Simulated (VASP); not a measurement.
Crystal: Co.

```xyz
2
Lattice="2.3996 0.0000 0.0000 -1.1998 2.0781 0.0000 0.0000 0.0000 3.8657" Properties=species:S:1:pos:R:3 pbc="T T T"
Co    0.0000    1.3854    0.9664
Co    1.1998    0.6927    2.8993
```

Base run:

```yaml
Program: VASP 6.6.1
Functional: LDA
Potentials_or_basis: VASP PAW LDA potentials, release 64 (Co)
Cutoff: 520 eV
k_mesh: 15 × 15 × 8
Occupations: fermi-dirac, width 0.6 eV
Spin: no spin polarisation
```

Its results: band gap on the k mesh zero (bands 9 and 10 overlap by 1.76 eV); pressure 15.1 GPa.

Question: The run is repeated on the same cell with these changes: occupations from fermi-dirac, width 0.6 eV to fermi-dirac, width 1 eV. What comes out?

Answer: Band gap on the k mesh zero (bands 9 and 10 overlap by 1.78 eV); pressure 33.5 GPa.

Caveats: the cell stands under pressure; so wide a smearing shifts energies and pressures; the run has no spin polarisation.

Two timed runs behind this (LDA single point; inputs of 2 atoms) needed 63 s of wall time each, on one MPI rank of AMD EPYC 7R13. Launch command: `mpirun -np 1 vasp_std > vasp.out`. The hosts were shared with other jobs, which can slow a run.
